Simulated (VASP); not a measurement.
# ZnCd5O6 (Pmmm) in VASP: further runs

The runs below take ZnCd5O6 through single point, with PBE.

Program: VASP 6.6.1. These are calculated values, not measurements. Logs are shortened: lines on timing, memory, paths and dates and some standing lists are left out, and cuts for length are marked.

### 1 The cell of the first run

Symmetry: Pmmm, No. 47, orthorhombic system. Conventional cell: a = 3.303 Å, b = 4.724 Å, c = 10.001 Å, α = 90.00°, β = 90.00°, γ = 90.00°. Within 2.9 Å of Zn (site symmetry mmm) lie 6 O at 2.22 to 2.36 Å. Within 3.1 Å of Cd (site symmetry mm2) lie 6 O at 2.36 to 2.44 Å. Cd (site symmetry mmm) has 6 O at 2.36 Å within 3.1 Å. Cd (site symmetry mm2) has 6 O at 2.31 to 2.37 Å within 3.0 Å. Within 3.1 Å of O (site symmetry mm2) lie 6 Cd at 2.36 to 2.37 Å. O (site symmetry mmm) has 6 Cd at 2.36 to 2.39 Å within 3.1 Å. O (site symmetry mm2) has 2 Zn at 2.22 Å and 4 Cd at 2.37 to 2.44 Å and 1 O at 2.96 Å within 3.0 Å. O (site symmetry mmm) has 4 Cd at 2.31 Å and 2 Zn at 2.36 Å within 3.0 Å.

### 2 Single point, PBE

Input file INCAR:

```
SYSTEM = ZnCd5O6
  ALGO = Normal
  EDIFF = 1E-6
  ENCUT = 700
  GGA = PE
  GGA_COMPAT = .False.
  ISIF = 2
  ISMEAR = 0
  LASPH = .True.
  LCHARG = .False.
  LREAL = .False.
  LWAVE = .False.
  NBANDS = 86
  NELM = 120
  PREC = Accurate
  SIGMA = 0.1
```

Input file KPOINTS:

```
k-points
0
Gamma
  6 4 2
  0 0 0
```

Input file POSCAR:

```
ZnCd5O6
1.0
    3.3033770000      0.0000000000      0.0000000000
    0.0000000000      4.7238379000      0.0000000000
    0.0000000000      0.0000000000     10.0008399000
Zn Cd O
1 5 6
Direct
    0.0000000000      0.0000000000      0.5000000000
    0.0000000000      0.0000000000      0.8271960000
    0.5000000000      0.5000000000      0.0000000000
    0.0000000000      0.0000000000      0.1728040000
    0.5000000000      0.5000000000      0.3390380000
    0.5000000000      0.5000000000      0.6609620000
    0.0000000000      0.5000000000      0.8313370000
    0.5000000000      0.0000000000      0.0000000000
    0.0000000000      0.5000000000      0.1686630000
    0.5000000000      0.0000000000      0.3521460000
    0.0000000000      0.5000000000      0.5000000000
    0.5000000000      0.0000000000      0.6478540000
```

Potentials or basis: VASP PAW PBE potentials, release 64 (Zn, Cd_sv_GW, O).

Launch:

```bash
> cat potpaw_PBE.64/Zn/POTCAR potpaw_PBE.64/Cd_sv_GW/POTCAR potpaw_PBE.64/O/POTCAR > POTCAR
> mpirun -np 1 vasp_std > vasp.out
```

OUTCAR:

```text
SYSTEM = ZnCd5O6
   EDIFF = 1E-6
   ENCUT = 700
   GGA = PE
   ISIF = 2
   ISMEAR = 0
   LASPH = .True.
   LREAL = .False.
   NELM = 120
   PREC = Accurate

 ion  position               nearest neighbor table
   1  0.000  0.000  0.500-  10 2.22  12 2.22  10 2.22  12 2.22  11 2.36  11 2.36
   2  0.000  0.000  0.827-
   3  0.500  0.500  0.000-
   4  0.000  0.000  0.173-
   5  0.500  0.500  0.339-  11 2.31  11 2.31
   6  0.500  0.500  0.661-  11 2.31  11 2.31
   7  0.000  0.500  0.831-
   8  0.500  0.000  0.000-
   9  0.000  0.500  0.169-
  10  0.500  0.000  0.352-   1 2.22   1 2.22
  11  0.000  0.500  0.500-   5 2.31   6 2.31   5 2.31   6 2.31   1 2.36   1 2.36
  12  0.500  0.000  0.648-   1 2.22   1 2.22

  LATTYP: Found a simple orthorhombic cell.
 ALAT       =     3.3033770000
 B/A-ratio  =     1.4300026609
 C/A-ratio  =     3.0274594453

  Lattice vectors:

 A1 = (   3.3033770000,   0.0000000000,   0.0000000000)
 A2 = (   0.0000000000,   4.7238379000,   0.0000000000)
 A3 = (   0.0000000000,   0.0000000000,  10.0008399000)

Analysis of symmetry for initial positions (statically):
=====================================================================
 Subroutine PRICEL returns:
 Original cell was already a primitive cell.

 Routine SETGRP: Setting up the symmetry group for a
 simple orthorhombic supercell.

 Subroutine GETGRP returns: Found  8 space group operations
 (whereof  8 operations were pure point group operations)
 out of a pool of  8 trial point group operations.

The static configuration has the point symmetry D_2h.

Analysis of symmetry for dynamics (positions and initial velocities):
=====================================================================
 Subroutine PRICEL returns:
 Original cell was already a primitive cell.

 Routine SETGRP: Setting up the symmetry group for a
 simple orthorhombic supercell.

 Subroutine GETGRP returns: Found  8 space group operations
 (whereof  8 operations were pure point group operations)
 out of a pool of  8 trial point group operations.

The dynamic configuration has the point symmetry D_2h.

 Subroutine INISYM returns: Found  8 space group operations
 (whereof  8 operations are pure point group operations),
 and found     1 'primitive' translations

----------------------------------------------------------------------------------------
[... 122 lines left out ...]
   PSTRESS=    0.0 pullay stress
   NELECT =     148.0000    total number of electrons
   NUPDOWN=      -1.0000    fix difference up-down
   EMIN   =  10.00;   EMAX   =-10.00  energy-range for DOS
   EFERMI =   0.00;   METHOD = LEGACY
   ISMEAR =     0;   SIGMA  =   0.10  broadening in eV -4-tet -1-fermi 0-gaus
   EFERMI_NEDOS =   21; number of points for ismear=-14 and -15
   IALGO  =     38    algorithm
   IMIX   =      4    mixing-type and parameters
     AMIX     =   0.40;   BMIX     =  1.00
     AMIX_MAG =   1.60;   BMIX_MAG =  1.00
  volume/ion in A,a.u.               =      13.00        87.76
  Fermi-wavevector in a.u.,A,eV,Ry     =   1.608418  3.039469 35.198378  2.587008
  Thomas-Fermi vector in A             =   2.704290
   LORBIT       =      0    0 simple, 1 ext, 2 COOP (PROOUT), +10 PAW based schemes
   GGA     = PE    functional components
   LHFCALC =     F    Hartree Fock is set to
   AEXX    =    0.0000 exact exchange contribution
   IVDW    =     0    specifies the selected vdW correction
   LEPSILON=     F    determine dielectric tensor
   LRPA    =     F    only Hartree local field effects (RPA)
 non-spin polarized calculation
 Gauss-broadening in eV      SIGMA  =   0.10
  energy-cutoff  :      700.00
  volume of cell :      156.06
 maximum number of plane-waves:      6592
 NGX is ok and might be reduce to    30

 number of electron     147.9999990 magnetization

 Free energy of the ion-electron system (eV)
  ---------------------------------------------------
  ext. energy  EPLUGINS =         0.00000000
  ---------------------------------------------------
  free energy    TOTEN  =       -47.50073603 eV

  energy without entropy =      -47.49544416  energy(sigma->0) =      -47.49809009

 E-fermi :   4.3620     XC(G=0): -11.7131

 val. band max:        4.2975823968   @ k =   0.0000   0.5000   0.5000
 cond. band min:       5.3064744085   @ k =   0.0000   0.0000   0.5000
 fundamental gap:      1.0088920117
 Fermi energy:         4.3619522857

 k-point     1 :       0.0000    0.0000    0.0000
  band No.  band energies     occupation
      1     -96.4434      2.00000
      2     -96.4433      2.00000
      3     -96.2374      2.00000
      4     -96.0905      2.00000
      5     -96.0902      2.00000
      6     -57.5405      2.00000
[... 2125 lines left out ...]
     85      13.0936      0.00000
     86      13.1833      0.00000

------------------------ aborting loop because EDIFF is reached ----------------------------------------

  FORCE on cell =-STRESS in cart. coord.  units (eV):
  Direction    XX          YY          ZZ          XY          YZ          ZX
  --------------------------------------------------------------------------------------
  -------------------------------------------------------------------------------------
  Total       -0.0468539     -0.0511343     -0.0534771      0.0000000      0.0000000      0.0000000
  in kB       -0.4810241     -0.5249685     -0.5490209      0.0000000      0.0000000      0.0000000
  external PRESSURE =      -0.5183378 kB  Pullay stress =       0.0000000 kB

 VOLUME and BASIS-vectors are now :
 -----------------------------------------------------------------------------
  energy-cutoff  :      700.00
  volume of cell :      156.06
      direct lattice vectors                 reciprocal lattice vectors
     3.303377000  0.000000000  0.000000000     0.302720519  0.000000000  0.000000000
     0.000000000  4.723837900  0.000000000     0.000000000  0.211692277  0.000000000
     0.000000000  0.000000000 10.000839900     0.000000000  0.000000000  0.099991602

 POSITION                                       TOTAL-FORCE (eV/Angst)
 -----------------------------------------------------------------------------------
      0.00000      0.00000      5.00042         0.000000     -0.000000     -0.000000
      0.00000      0.00000      8.27265        -0.000000     -0.000000      0.007428
      1.65169      2.36192      0.00000         0.000000     -0.000000     -0.000000
      0.00000      0.00000      1.72819         0.000000     -0.000000     -0.007428
      1.65169      2.36192      3.39066         0.000000     -0.000000     -0.010934
      1.65169      2.36192      6.61018         0.000000     -0.000000      0.010934
      0.00000      2.36192      8.31407         0.000000      0.000000     -0.010771
      1.65169      0.00000      0.00000         0.000000     -0.000000     -0.000000
      0.00000      2.36192      1.68677         0.000000      0.000000      0.010771
      1.65169      0.00000      3.52176         0.000000     -0.000000     -0.018162
      0.00000      2.36192      5.00042         0.000000     -0.000000     -0.000000
      1.65169      0.00000      6.47908         0.000000     -0.000000      0.018162
 -----------------------------------------------------------------------------------
    total drift:                                0.000000      0.000000      0.000000

  FREE ENERGIE OF THE ION-ELECTRON SYSTEM (eV)
  ---------------------------------------------------
  free  energy   TOTEN  =       -47.5007360312 eV

  energy  without entropy=      -47.4954441565  energy(sigma->0) =      -47.49809009
```

Wall time 20 min (1 thread of AMD EPYC 7R43 (Zen 3), shared host); peak memory 0.55 GiB.

Results:

- Free energy: -47.5007 eV
- Pressure: -0.1 GPa
- Largest force: 0.018 eV/Å
- Band gap on the k mesh: zero (bands 74 and 75 overlap by 0.27 eV)

Forces on the atoms (eV/Å):
```
Zn   0.000  0.000  0.000
Cd   0.000  0.000  0.007
Cd   0.000  0.000  0.000
Cd   0.000  0.000 -0.007
Cd   0.000  0.000 -0.011
Cd   0.000  0.000  0.011
O    0.000  0.000 -0.011
O    0.000  0.000  0.000
O    0.000  0.000  0.011
O    0.000  0.000 -0.018
O    0.000  0.000  0.000
O    0.000  0.000  0.018
```

Caveat: semilocal functionals underestimate gaps, and a narrow one can read as zero.

### 3 Single point, PBE

Input file INCAR:

```
PREC     = Accurate       # precision mode
ENCUT    = 520            # plane-wave cutoff, eV
EDIFF    = 1E-6           # SCF threshold, eV
ISMEAR   = 0              # smearing method
SIGMA    = 0.1            # smearing width, eV
LREAL    = False          # projectors in reciprocal space
LASPH    = True           # aspherical terms in the spheres
NELM     = 80             # most SCF steps
ALGO     = Normal         # electronic algorithm
ISIF     = 2              # what is computed and relaxed
LWAVE    = False          # write WAVECAR
LCHARG   = False          # write CHGCAR
GGA      = PE             # functional
NBANDS   = 66             # bands
```

Input file KPOINTS:

```
regular mesh
0
Gamma
  12 8 4
```

POSCAR is that of step 2.

Potentials or basis: VASP PAW PBE potentials, release 64 (Zn, Cd, O).

Launch:

```bash
> cat potpaw_PBE.64/Zn/POTCAR potpaw_PBE.64/Cd/POTCAR potpaw_PBE.64/O/POTCAR > POTCAR
> mpirun -np 1 vasp_std > vasp.out
```

Wall time 15 min (1 thread of AMD EPYC 9R14 (Zen 4), shared host); peak memory 0.83 GiB.

The run converged. Its results:

| Item | Value |
| --- | --- |
| Free energy | -46.9322 eV |
| Pressure | 1.2 GPa |
| Largest force | 0.024 eV/Å |
| Band gap on the k mesh | zero (bands 54 and 55 overlap by 0.26 eV) |

Forces in eV/Å, atoms in the order of the input:
```
Zn   0.000  0.000  0.000
Cd   0.000  0.000 -0.010
Cd   0.000  0.000  0.000
Cd   0.000  0.000  0.010
Cd   0.000  0.000 -0.024
Cd   0.000  0.000  0.024
O    0.000  0.000 -0.006
O    0.000  0.000  0.000
O    0.000  0.000  0.006
O    0.000  0.000  0.023
O    0.000  0.000  0.000
O    0.000  0.000 -0.023
```

Levels at points of the mesh, in eV from the Fermi level:
```
           k point  band 51  band 52  band 53  band 54  band 55  band 56  band 57  band 58
(0.00, 0.00, 0.00)    -0.95    -0.87    -0.61    -0.48    -0.32     2.88     3.05     3.52
(0.50, 0.00, 0.00)    -1.99    -1.98    -0.37    -0.16     3.79     3.90     4.31     4.47
(0.00, 0.50, 0.00)    -0.53    -0.49    -0.38    -0.23     3.16     3.31     3.94     3.99
(0.50, 0.50, 0.00)    -0.34    -0.27    -0.09    -0.09     4.13     4.34     5.68     5.72
(0.00, 0.00, 0.50)    -1.06    -1.02    -0.41    -0.13     0.93     1.04     4.27     4.27
(0.50, 0.00, 0.50)    -1.24    -1.00    -0.91    -0.82     3.24     3.83     4.63     4.94
(0.00, 0.50, 0.50)    -0.35    -0.30    -0.07    -0.06     3.47     3.51     3.53     3.65
(0.50, 0.50, 0.50)    -0.62    -0.58    -0.47    -0.26     4.79     5.29     5.32     5.33
```

Caveat: semilocal functionals underestimate gaps, and a narrow one can read as zero.

The gap in the log of VASP goes by the Fermi energy; the results here count the filled bands.